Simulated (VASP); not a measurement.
Input of a VASP 6.6.1 run:

INCAR

```
ALGO = Normal ; EDIFF = 1E-6
ENCUT = 520 ; GGA = PS
ISIF = 2 ; ISMEAR = 0
LASPH = True ; LCHARG = False
LREAL = False ; LWAVE = False
NBANDS = 18 ; NELM = 100
PREC = Accurate ; SIGMA = 0.02
```

File KPOINTS:

```
k-points
0
Gamma
  6 6 4
```

File POSCAR:

```
N
1.0
    4.3671061469      0.0000000000      0.0000000000
   -2.1835530734      3.7820248642      0.0000000000
    0.0000000000      0.0000000000      7.5703234276
N
4
Direct
    0.3333333333      0.6666666667      0.3226558804
    0.3333333333      0.6666666667      0.1773441196
    0.6666666667      0.3333333333      0.8226558804
    0.6666666667      0.3333333333      0.6773441196
```

Potentials or basis: VASP PAW PBE potentials, release 64 (N).

Run with:

```sh
$ cat potpaw_PBE.64/N/POTCAR > POTCAR
$ mpirun -np 1 vasp_std > vasp.out
```

Q: Predict the band gap on the k mesh.

A: 7.42 eV (least direct gap 7.58 eV).

Q: Estimate the largest force.

A: 1.869 eV/Å.

Q: Predict the pressure.

A: 1.6 GPa.

Stress tensor (GPa, compression positive):
```
-0.11  0.00  0.00
 0.00 -0.11  0.00
 0.00  0.00  5.02
```

Caveat: the cell differs from its parent crystal (strain along c alone, the other axes held: +2.0 %, then relaxed in part); the standard files for N, O and F lose accuracy on very short bonds; the stress differs along the axes, from -0 to 5 GPa; this functional lacks dispersion, which holds the molecules together, so the pressure and a relaxed volume are unreliable; the PAW data sets were made with another functional, which shifts forces and pressure a little. A k mesh can miss the band edges.

The PBEsol single point behind this (4 atoms in its input) took 21 s on one MPI rank of AMD EPYC 9R45 (Zen 5). The host was shared, so the time is rough.
